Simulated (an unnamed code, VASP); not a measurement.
One calculation of Hf4N, two programs

Contents of INCAR:

```
SYSTEM = Hf4N
PREC     = Accurate       ! precision mode
ENCUT    = 520            ! plane-wave cutoff, eV
EDIFF    = 1E-6           ! SCF threshold, eV
ISMEAR   = 0              ! smearing method
SIGMA    = 0.1            ! smearing width, eV
LREAL    = .FALSE.        ! projectors in reciprocal space
LASPH    = .TRUE.         ! aspherical terms in the spheres
NELM     = 60             ! most SCF steps
ALGO     = Normal         ! electronic algorithm
ISIF     = 2              ! what is computed and relaxed
LWAVE    = .FALSE.        ! write WAVECAR
LCHARG   = .TRUE.         ! write CHGCAR
LDIPOL   = .TRUE.       
IDIPOL   = 3            
DIPOL    = 0.5 0.5 0.312
GGA      = PE             ! functional
IVDW     = 12             ! dispersion correction
LELF     = .TRUE.         ! ELF
LVHAR    = .TRUE.       
LVACPOTAV= .TRUE.       
NBANDS   = 56             ! bands
```

File KPOINTS:

```
Automatic mesh
0
G
  4 6 1
  0 0 0
```

POSCAR

```
Hf4N
1.0
    6.3423521406      0.0000000000      0.0000000000
    0.0000000000      5.0167614026      0.0000000000
    0.0000000000      0.0000000000     22.1665201410
Hf N
8 2
Direct
    0.0000000000      0.7500000000      0.1804523206
    0.5000000000      0.7500000000      0.1804523206
    0.2500000000      0.2500000000      0.2217506242
    0.7500000000      0.2500000000      0.2217506242
    0.2500000000      0.7500000000      0.2964821324
    0.7500000000      0.7500000000      0.2964821324
    0.0000000000      0.2500000000      0.3368377216
    0.5000000000      0.2500000000      0.3368377216
    0.0000000000      0.7500000000      0.4992448102
    0.0000000000      0.7500000000      0.5488691984
```

Input for the unnamed code:

```yaml
crystal:
  lattice:
    - [6.3423521406, 0.0, 0.0]
    - [0.0, 5.0167614026, 0.0]
    - [0.0, 0.0, 22.166520141]
  atoms:
    - { symbol: Hf, position: [0.0, 0.75, 0.1804523206] }
    - { symbol: Hf, position: [0.5, 0.75, 0.1804523206] }
    - { symbol: Hf, position: [0.25, 0.25, 0.2217506242] }
    - { symbol: Hf, position: [0.75, 0.25, 0.2217506242] }
    - { symbol: Hf, position: [0.25, 0.75, 0.2964821324] }
    - { symbol: Hf, position: [0.75, 0.75, 0.2964821324] }
    - { symbol: Hf, position: [0.0, 0.25, 0.3368377216] }
    - { symbol: Hf, position: [0.5, 0.25, 0.3368377216] }
    - { symbol: "N", position: [0.0, 0.75, 0.4992448102] }
    - { symbol: "N", position: [0.0, 0.75, 0.5488691984] }
basis:
  ecutwfc: 420
kpoints:
  mp_grid: { grid: [4, 6, 1] }
hamiltonian:
  xc: pbe
  dispersion: d3bj
scf:
  occupations: { method: gaussian, width: 0.1 }
output:
  forces: true
  eigenvalues: true
efield:
  axis: 3
  dipole_correction: true
  ramp_width: 0.04
```

Alike in both runs: task single point; functional PBE; dispersion D3(BJ); k mesh 4 × 6 × 1; occupations gaussian, width 0.1 eV; no spin polarisation.

|  | VASP | unnamed code |
| --- | --- | --- |
| version | VASP 6.6.1 | unnamed code |
| potentials or method | VASP PAW PBE potentials, release 64 (Hf_pv, N) | scalar-relativistic, plane waves, PAW |
| plane-wave cutoff (eV) | 520 | 420 |
| valence electrons in the cell | 90 | 218 |

VASP gave:

```
gap on the k mesh at the Fermi level (eV)  : none
rms of the force components (eV/Å)         : 0.565
work function, face that differs most (eV) : 3.94
```

Task: What did the unnamed code give for the same quantities?

Result: gap on the k mesh at the Fermi level (eV): none; rms of the force components (eV/Å): 0.109; work function, face that differs most (eV): 3.94.

Atom by atom the forces differ by 0.464 eV/Å (rms over components). A gap of «none» marks a metal or a gap that the smearing closes. One of these differences is far larger than is usual between the two programs; its cause wasn't traced. VASP's potentials hold 90 valence electrons a cell and the unnamed code's 218, so a difference there can come from the potentials and not from the codes.

Spin-orbit coupling is off throughout. Noted on VASP's run: the standard files for N, O and F lose accuracy on very short bonds.

How long it took:

- unnamed code: 54 s of wall time on 4 threads of an Arm Neoverse N1, started by `dft run input.yaml --threads 4 --pin off --max-ram 12288MiB --backend cpu --events-out ev --progress --plain --runs-dir out`.

Each time is that of a single run on a host shared with other jobs, which can slow it. A time includes anything else that the run computed. The unnamed code was a development build.
